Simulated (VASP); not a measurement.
Wanted: the native input for a VASP 6.6.1 run.

| Item | Value |
| --- | --- |
| Task | single point |
| Functional | r2SCAN |
| Potentials or basis | VASP PAW PBE potentials, release 64 (Cr_pv, Cu, O) |
| Cutoff | 660 eV |
| k mesh | 6 × 8 × 4 |
| Occupations | gaussian, width 0.05 eV |
| Spin | collinear spin, antiferromagnetic start |
| Starting moments | [2.63, -2.63, -0.05, 0.05, 0.0, 0.0, 0.0, 0.0] μB |
| Dipole correction | no |
| Further INCAR settings | ALGO = Normal; EDIFF = 1e-06; NBANDS = 49 |

CrCuO2:

```xyz
8
Lattice="-4.3076 -2.4870 0.0233 1.4663 -2.5397 0.0000 1.4139 0.8163 5.6901" Properties=species:S:1:pos:R:3 pbc="T T T"
Cr   -0.0329   -0.0190    8.5467
Cr   -1.4535   -2.5323    8.5584
Cu    0.0000    0.0000    0.0000
Cu   -1.4206   -2.5133    0.0116
O     0.0002    0.0001    1.8217
O    -0.0659   -0.0381   15.2718
O    -1.4205   -2.5132    1.8333
O    -1.4866   -2.5514   15.2834
```

This cell differs from its parent crystal: volume scaled by 0.960.

The input as run:

POSCAR

```
CrCuO2
1.0
   -4.3075564645     -2.4869688845      0.0232538372
    1.4663017095     -2.5397090599      0.0000000000
    1.4139322538      0.8163341674      5.6900748889
Cr Cu O
2 2 4
Direct
    0.5000000000      0.0000000000      1.5000000000
    1.0000000000      0.5000000000      1.5000000000
    0.0000000000      0.0000000000      0.0000000000
    0.5000000000      0.5000000000      0.0000000000
    0.1049088631      0.0000000000      0.3197261822
    0.8950911369      0.0000000000      2.6802738178
    0.6049088536      0.5000000000      0.3197261476
    1.3950911464      0.5000000000      2.6802738524
```

INCAR.step1

```
PREC = Accurate
ENCUT = 660
ISMEAR = 0
SIGMA = 0.05
LREAL = False
LASPH = True
NELM = 200
ISPIN = 2
MAGMOM = 2.63 -2.63 -0.05 0.05 0 0 0 0
LMAXMIX = 4
NBANDS = 49
GGA = PE
ALGO = Normal
EDIFF = 1E-5
LWAVE = True
LCHARG = False
GGA_COMPAT = False
KPAR = 4
```

INCAR.step2

```
PREC = Accurate
ENCUT = 660
EDIFF = 1E-6
ISMEAR = 0
SIGMA = 0.05
LREAL = False
LASPH = True
NELM = 200
ALGO = Normal
ISIF = 2
LWAVE = False
LCHARG = False
ISPIN = 2
MAGMOM = 2.63 -2.63 -0.05 0.05 0 0 0 0
LORBIT = 11
LMAXMIX = 4
METAGGA = R2SCAN
LMIXTAU = True
NBANDS = 49
ISTART = 1
GGA_COMPAT = False
KPAR = 4
```

KPOINTS

```
Automatic mesh
0
Gamma
  6 8 4
```

Potentials or basis: VASP PAW PBE potentials, release 64 (Cr_pv, Cu, O).

Run with:

```sh
$ cat potpaw_PBE.64/Cr_pv/POTCAR potpaw_PBE.64/Cu/POTCAR potpaw_PBE.64/O/POTCAR > POTCAR
$ cp INCAR.step1 INCAR
$ mpirun -np 4 vasp_std > vasp.out
$ cp INCAR.step2 INCAR
$ mpirun -np 4 vasp_std > vasp.out
```

It gave:

```yaml
Pressure: 7.9 GPa
Largest_force: 0.021 eV/Å
Band_gap_on_the_k_mesh: 1.48 eV
Net_moment: 0.00 μB per cell
Site_moments: Cr +2.78, -2.78; Cu +0.01, -0.01; O -0.00, +0.00 μB
Valence_electrons_inside_the_program's_atomic_spheres: Cr 10.90; Cu 10.05; O 5.12
```

Caveat: the PAW data sets were made with another functional, which shifts forces and pressure a little.

Run time: 13 min on 4 MPI ranks on AMD EPYC 9R45 (Zen 5), on a shared host, peak memory 0.69 GiB a rank.
